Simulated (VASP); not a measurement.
# RbPd4N3 (P6/mmm) in VASP: notebook

RbPd4N3 is run at these levels: PBE; tasks: single point.

Everything below comes from runs of VASP 6.6.1. Logs are shortened: lines on timing, memory, paths and dates and some standing lists are left out, and cuts for length are marked.

**1. The cell of the first run**

It takes space group P6/mmm (No. 191, hexagonal). Conventional cell: a = 4.995 Å, b = 4.995 Å, c = 6.602 Å, α = 90.00°, β = 90.00°, γ = 120.00°. Within 4.4 Å of Rb (site symmetry 6/mmm) lie 12 Pd at 3.25 Å and 14 N at 3.30 to 4.38 Å. Within 2.4 Å of Pd (site symmetry 3m) lie 1 N at 1.81 Å. Within 2.4 Å of N (site symmetry -6m2) lie 2 Pd at 1.81 Å. N (site symmetry 6/mmm) has 6 N at 2.88 Å and 2 Rb at 3.30 Å and 12 Pd at 3.41 Å within 3.8 Å.

The cell was generated, and may not be a known phase.

**2. Single point, PBE**

Input file INCAR:

```
PREC = Accurate ; ENCUT = 600
EDIFF = 1E-6 ; ISMEAR = 0
SIGMA = 0.15 ; LREAL = F
LASPH = T ; NELM = 120
ALGO = Normal ; ISIF = 2
LWAVE = F ; LCHARG = T
GGA = PE ; LELF = T
LVHAR = T ; NBANDS = 42
GGA_COMPAT = F
```

Input file KPOINTS:

```
regular mesh
0
Gamma
  3 3 2
```

Input file POSCAR:

```
RbPd4N3
1.0
    4.9947639156      0.0000000029      0.0000000000
   -2.4973819603      4.3255924354      0.0000000000
    0.0000000000      0.0000000000      6.6015121530
Rb Pd N
1 4 3
Direct
    0.0000000000      0.0000000000      0.5000000000
    0.3333333333      0.6666666667      0.2744859781
    0.6666666667      0.3333333333      0.2744859781
    0.6666666667      0.3333333333      0.7255140219
    0.3333333333      0.6666666667      0.7255140219
    0.3333333333      0.6666666667      0.0000000000
    0.6666666667      0.3333333333      0.0000000000
    0.0000000000      0.0000000000      0.0000000000
```

Potentials or basis: VASP PAW PBE potentials, release 64 (Rb_sv, Pd, N).

Command:

```console
$ cat potpaw_PBE.64/Rb_sv/POTCAR potpaw_PBE.64/Pd/POTCAR potpaw_PBE.64/N/POTCAR > POTCAR
$ mpirun -np 1 vasp_std > vasp.out
```

OUTCAR:

```text
PREC = Accurate
   ENCUT = 600
   EDIFF = 1E-6
   ISMEAR = 0
   LREAL = F
   LASPH = T
   NELM = 120
   ISIF = 2
   GGA = PE

 ion  position               nearest neighbor table
   1  0.000  0.000  0.500-   2 3.25   3 3.25   4 3.25   5 3.25   3 3.25   4 3.25   2 3.25   5 3.25
                             3 3.25   4 3.25   2 3.25   5 3.25   8 3.30   8 3.30
   2  0.333  0.667  0.274-   6 1.81   3 2.88   3 2.88   3 2.88   5 2.98   1 3.25   1 3.25   1 3.25

   3  0.667  0.333  0.274-   7 1.81   2 2.88   2 2.88   2 2.88   4 2.98   1 3.25   1 3.25   1 3.25

   4  0.667  0.333  0.726-   7 1.81   5 2.88   5 2.88   5 2.88   3 2.98   1 3.25   1 3.25   1 3.25

   5  0.333  0.667  0.726-   6 1.81   4 2.88   4 2.88   4 2.88   2 2.98   1 3.25   1 3.25   1 3.25

   6  0.333  0.667  0.000-   2 1.81   5 1.81
   7  0.667  0.333  0.000-   3 1.81   4 1.81
   8  0.000  0.000  0.000-   1 3.30   1 3.30

  LATTYP: Found a hexagonal cell.
 ALAT       =     4.9947639156
 C/A-ratio  =     1.3216865230

  Lattice vectors:

 A1 = (   4.9947639156,   0.0000000029,   0.0000000000)
 A2 = (  -2.4973819603,   4.3255924354,   0.0000000000)
 A3 = (   0.0000000000,   0.0000000000,   6.6015121530)

Analysis of symmetry for initial positions (statically):
=====================================================================
 Subroutine PRICEL returns:
 Original cell was already a primitive cell.

 Routine SETGRP: Setting up the symmetry group for a
 hexagonal supercell.

 Subroutine GETGRP returns: Found 24 space group operations
 (whereof 24 operations were pure point group operations)
 out of a pool of 24 trial point group operations.

The static configuration has the point symmetry D_6h.

Analysis of symmetry for dynamics (positions and initial velocities):
=====================================================================
 Subroutine PRICEL returns:
 Original cell was already a primitive cell.

 Routine SETGRP: Setting up the symmetry group for a
 hexagonal supercell.

 Subroutine GETGRP returns: Found 24 space group operations
 (whereof 24 operations were pure point group operations)
 out of a pool of 24 trial point group operations.

The dynamic configuration has the point symmetry D_6h.

 Subroutine INISYM returns: Found 24 space group operations
 (whereof 24 operations are pure point group operations),
 and found     1 'primitive' translations

----------------------------------------------------------------------------------------

                                     Primitive cell

  volume of cell :     142.6277

  direct lattice vectors                    reciprocal lattice vectors
     4.994763916  0.000000003  0.000000000     0.200209663  0.115591103  0.000000000
    -2.497381960  4.325592435  0.000000000    -0.000000000  0.231182206  0.000000000
     0.000000000  0.000000000  6.601512153     0.000000000  0.000000000  0.151480445

  length of vectors
     4.994763916  4.994763916  6.601512153     0.231182206  0.231182206  0.151480445

  position of ions in fractional coordinates (direct lattice)
     0.000000000  0.000000000  0.500000000
     0.333333333  0.666666667  0.274485978
     0.666666667  0.333333333  0.274485978
     0.666666667  0.333333333  0.725514022
     0.333333333  0.666666667  0.725514022
     0.333333333  0.666666667  0.000000000
     0.666666667  0.333333333  0.000000000
     0.000000000  0.000000000  0.000000000

  ion indices of the primitive-cell ions
   primitive index   ion index
                 1           1
                 2           2
                 3           3
                 4           4
                 5           5
                 6           6
                 7           7
                 8           8

----------------------------------------------------------------------------------------

 KPOINTS: regular mesh

Automatic generation of k-mesh.
 Grid dimensions read from file:
 generate k-points for:    3    3    2

 Generating k-lattice:

  Cartesian coordinates                     Fractional coordinates (reciprocal lattice)
     0.066736554  0.038530368  0.000000000     0.333333333  0.000000000  0.000000000
    -0.000000000  0.077060735  0.000000000     0.000000000  0.333333333  0.000000000
     0.000000000  0.000000000  0.075740223     0.000000000  0.000000000  0.500000000

  Length of vectors
     0.077060735  0.077060735  0.075740223

  Shift w.r.t. Gamma in fractional coordinates (k-lattice)
     0.000000000  0.000000000  0.000000000

 Subroutine IBZKPT returns following result:
 ===========================================

 Found      6 irreducible k-points:

 Following reciprocal coordinates:
            Coordinates               Weight
  0.000000  0.000000  0.000000      1.000000
  0.333333 -0.000000  0.000000      6.000000
  0.333333  0.333333  0.000000      2.000000
  0.000000  0.000000  0.500000      1.000000
  0.333333 -0.000000  0.500000      6.000000
  0.333333  0.333333  0.500000      2.000000
   k-points           NKPTS =      6   k-points in BZ     NKDIM =      6   number of bands    NBANDS=     42
   number of dos      NEDOS =    301   number of ions     NIONS =      8
   total plane-waves  NPLWV =  86400
   dimension x,y,z NGX =    40 NGY =   40 NGZ =   54
   dimension x,y,z NGXF=    80 NGYF=   80 NGZF=  108
   ions per type =               1   4   3
   NGX,Y,Z   is equivalent  to a cutoff of  13.31, 13.31, 13.60 a.u.
   NGXF,Y,Z  is equivalent  to a cutoff of  26.63, 26.63, 27.20 a.u.
 SYSTEM =  unknown system
   PREC   = accura    normal or accurate (medium, high low for compatibility)
   ISTART =      0    job   : 0-new  1-cont  2-samecut
   ICHARG =      2    charge: 1-file 2-atom 10-const
   ISPIN  =      1    spin polarized calculation?
   LNONCOLLINEAR =      F non collinear calculations
   LSORBIT =      F    spin-orbit coupling
   LASPH  =      T    aspherical Exc in radial PAW
   ENCUT  =  600.0 eV  44.10 Ry    6.64 a.u.   9.98  9.98 13.18*2*pi/ulx,y,z
   NELM   =    120;   NELMIN=  2; NELMDL= -5     # of ELM steps
   EDIFF  = 0.1E-05   stopping-criterion for ELM
   LREAL  =      F    real-space projection
[... 7 lines left out ...]
   TEBEG  =    0.0;   TEEND  =   0.0 temperature during run
   PSTRESS=    0.0 pullay stress
   NELECT =      64.0000    total number of electrons
   NUPDOWN=      -1.0000    fix difference up-down
   EMIN   =  10.00;   EMAX   =-10.00  energy-range for DOS
   EFERMI =   0.00;   METHOD = LEGACY
   ISMEAR =     0;   SIGMA  =   0.15  broadening in eV -4-tet -1-fermi 0-gaus
   EFERMI_NEDOS =   21; number of points for ismear=-14 and -15
   IALGO  =     38    algorithm
   IMIX   =      4    mixing-type and parameters
     AMIX     =   0.40;   BMIX     =  1.00
     AMIX_MAG =   1.60;   BMIX_MAG =  1.00
  volume/ion in A,a.u.               =      17.83       120.31
  Fermi-wavevector in a.u.,A,eV,Ry     =   1.253334  2.368458 21.372659  1.570846
  Thomas-Fermi vector in A             =   2.387192
   LORBIT       =      0    0 simple, 1 ext, 2 COOP (PROOUT), +10 PAW based schemes
   GGA     = PE    functional components
   LHFCALC =     F    Hartree Fock is set to
   AEXX    =    0.0000 exact exchange contribution
   IVDW    =     0    specifies the selected vdW correction
   LEPSILON=     F    determine dielectric tensor
   LRPA    =     F    only Hartree local field effects (RPA)
 non-spin polarized calculation
 Gauss-broadening in eV      SIGMA  =   0.15
  energy-cutoff  :      600.00
  volume of cell :      142.63
 maximum number of plane-waves:      4794
 NGX is ok and might be reduce to    40

 number of electron      64.0000000 magnetization

 Free energy of the ion-electron system (eV)
  ---------------------------------------------------
  ext. energy  EPLUGINS =         0.00000000
  ---------------------------------------------------
  free energy    TOTEN  =       -34.25351774 eV

  energy without entropy =      -34.14814162  energy(sigma->0) =      -34.20082968

 E-fermi :   4.1686     XC(G=0): -10.5203

 val. band max:        4.1446595061   @ k =   0.3333  -0.0000   0.0000
 cond. band min:       4.2443800993   @ k =   0.0000   0.0000   0.0000
 fundamental gap:      0.0997205932
 Fermi energy:         4.1685809216

 k-point     1 :       0.0000    0.0000    0.0000
  band No.  band energies     occupation
      1     -21.7638      2.00000
      2     -11.1899      2.00000
      3     -10.2661      2.00000
      4      -7.5635      2.00000
      5      -6.1575      2.00000
      6      -6.1575      2.00000
[... 34 lines left out ...]
     41      10.4670      0.00000
     42      10.5071      0.00000

 k-point     2 :       0.3333   -0.0000    0.0000
  band No.  band energies     occupation
      1     -21.7597      2.00000
      2     -10.9800      2.00000
      3     -10.4617      2.00000
      4      -7.6848      2.00000
      5      -6.2853      2.00000
      6      -6.1823      2.00000
[... 34 lines left out ...]
     41       9.5588      0.00000
     42      10.3724      0.00000

 k-point     3 :       0.3333    0.3333    0.0000
  band No.  band energies     occupation
      1     -21.7577      2.00000
      2     -10.7137      2.00000
      3     -10.7137      2.00000
      4      -7.7622      2.00000
      5      -6.2677      2.00000
      6      -6.2677      2.00000
[... 34 lines left out ...]
     41       9.4845      0.00000
     42       9.4845      0.00000

 k-point     4 :       0.0000    0.0000    0.5000
  band No.  band energies     occupation
      1     -21.7637      2.00000
      2     -11.1565      2.00000
      3     -10.2267      2.00000
      4      -7.6298      2.00000
      5      -6.1567      2.00000
      6      -6.1567      2.00000
[... 34 lines left out ...]
     41       9.1330      0.00000
     42      11.7021      0.00000

 k-point     5 :       0.3333   -0.0000    0.5000
  band No.  band energies     occupation
      1     -21.7596      2.00000
      2     -10.9426      2.00000
      3     -10.4230      2.00000
      4      -7.7457      2.00000
      5      -6.2998      2.00000
      6      -6.1813      2.00000
[... 34 lines left out ...]
     41       9.1612      0.00000
     42       9.4678      0.00000

 k-point     6 :       0.3333    0.3333    0.5000
  band No.  band energies     occupation
      1     -21.7576      2.00000
      2     -10.6745      2.00000
      3     -10.6745      2.00000
      4      -7.8210      2.00000
      5      -6.2770      2.00000
      6      -6.2770      2.00000
[... 34 lines left out ...]
     41       7.9268      0.00000
     42       9.6801      0.00000

------------------------ aborting loop because EDIFF is reached ----------------------------------------

  FORCE on cell =-STRESS in cart. coord.  units (eV):
  Direction    XX          YY          ZZ          XY          YZ          ZX
  --------------------------------------------------------------------------------------
  -------------------------------------------------------------------------------------
  Total       -0.4114072     -0.4114072      0.0961305     -0.0000000     -0.0000000      0.0000000
  in kB       -4.6214522     -4.6214522      1.0798612     -0.0000000     -0.0000000      0.0000000
  external PRESSURE =      -2.7210144 kB  Pullay stress =       0.0000000 kB

 VOLUME and BASIS-vectors are now :
 -----------------------------------------------------------------------------
  energy-cutoff  :      600.00
  volume of cell :      142.63
      direct lattice vectors                 reciprocal lattice vectors
     4.994763916  0.000000003  0.000000000     0.200209663  0.115591103  0.000000000
    -2.497381960  4.325592435  0.000000000    -0.000000000  0.231182206  0.000000000
     0.000000000  0.000000000  6.601512153     0.000000000  0.000000000  0.151480445

 POSITION                                       TOTAL-FORCE (eV/Angst)
 -----------------------------------------------------------------------------------
      0.00000      0.00000      3.30076         0.000000     -0.000000      0.000000
     -0.00000      2.88373      1.81202         0.000000      0.000000      0.080944
      2.49738      1.44186      1.81202        -0.000000     -0.000000      0.080944
      2.49738      1.44186      4.78949        -0.000000     -0.000000     -0.080944
     -0.00000      2.88373      4.78949         0.000000      0.000000     -0.080944
     -0.00000      2.88373      0.00000        -0.000000      0.000000      0.000000
      2.49738      1.44186      0.00000         0.000000     -0.000000      0.000000
      0.00000      0.00000      0.00000         0.000000     -0.000000      0.000000
 -----------------------------------------------------------------------------------
    total drift:                                0.000000     -0.000000      0.000000

  FREE ENERGIE OF THE ION-ELECTRON SYSTEM (eV)
  ---------------------------------------------------
  free  energy   TOTEN  =       -34.2535177403 eV

  energy  without entropy=      -34.1481416164  energy(sigma->0) =      -34.20082968
```

Wall time 94 s (1 thread of Intel Xeon 8481C, shared host); peak memory 0.3 GiB.

What came out:

```yaml
Free_energy: -34.2535 eV
Pressure: -0.3 GPa
Largest_force: 0.081 eV/Å
Band_gap_on_the_k_mesh: zero (bands 32 and 33 overlap by 0.57 eV)
```

Forces on the atoms (eV/Å):
```
Rb   0.000  0.000  0.000
Pd   0.000  0.000  0.081
Pd   0.000  0.000  0.081
Pd   0.000  0.000 -0.081
Pd   0.000  0.000 -0.081
N    0.000  0.000  0.000
N    0.000  0.000  0.000
N    0.000  0.000  0.000
```

Levels at points of the mesh, in eV from the Fermi level:
```
           k point  band 30  band 31  band 32  band 33  band 34  band 35  band 36  band 37
(0.00, 0.00, 0.00)    -0.99    -0.99    -0.48    -0.48     0.08     0.95     0.95     2.29
(0.00, 0.00, 0.50)    -0.39    -0.39    -0.15    -0.15     0.22     1.12     1.12     1.38
```

Caveat: the k points lie up to 0.48 Å⁻¹ apart, too coarse for converged energies and pressures of a metal.

**3. Single point, PBE**

This run uses another cell than the first one, of 17.32 Å³/atom.

Input file INCAR:

```
  PREC = Accurate
  ENCUT = 600
  EDIFF = 1E-6
  ISMEAR = 0
  SIGMA = 0.15
  LREAL = False
  LASPH = True
  NELM = 120
  ALGO = Normal
  ISIF = 2
  LWAVE = False
  LCHARG = False
  GGA = PE
  NBANDS = 42
  GGA_COMPAT = False
```

KPOINTS is that of step 2.

Input file POSCAR:

```
RbPd4N3
1.0
    6.2169919583     -0.0000000032      0.0000000000
   -3.1084959763      5.3840729726      0.0000000000
    0.0000000000      0.0000000000      4.1385627102
Rb Pd N
1 4 3
Direct
    0.0000000000      0.0000000000      0.5000000000
    0.5000000000      0.0000000000      0.5000000000
    0.0000000000      0.5000000000      0.5000000000
    0.5000000000      0.5000000000      0.5000000000
    0.0000000000      0.0000000000      0.0000000000
    0.5000000000      0.0000000000      0.0000000000
    0.0000000000      0.5000000000      0.0000000000
    0.5000000000      0.5000000000      0.0000000000
```

Potentials or basis: VASP PAW PBE potentials, release 64 (Rb_sv, Pd, N).

Command:

```console
$ cat potpaw_PBE.64/Rb_sv/POTCAR potpaw_PBE.64/Pd/POTCAR potpaw_PBE.64/N/POTCAR > POTCAR
$ mpirun -np 1 vasp_std > vasp.out
```

Run time: 61 s. Hardware: 1 thread of Intel Xeon 8481C, shared host; peak memory 0.29 GiB.

It converged, with:

```
Free energy            : -31.7993 eV
Pressure               : 1.6 GPa
Band gap on the k mesh : zero (bands 32 and 33 overlap by 2.01 eV)
```

Stress tensor (GPa, compression positive):
```
0.36 0.00 0.00
0.00 0.36 0.00
0.00 0.00 3.98
```

Levels at points of the mesh, in eV from the Fermi level:
```
           k point  band 28  band 29  band 30  band 31  band 32  band 33  band 34  band 35
(0.00, 0.00, 0.00)    -1.48    -1.37    -1.37    -0.83    -0.56    -0.56    -0.32     0.17
(0.00, 0.00, 0.50)    -0.82     0.30     0.42     0.42     1.23     1.49     1.49     1.51
```

Caveat: the k points lie up to 0.76 Å⁻¹ apart, too coarse for converged energies and pressures of a metal.

The gap in the log of VASP goes by the Fermi energy; the results here count the filled bands.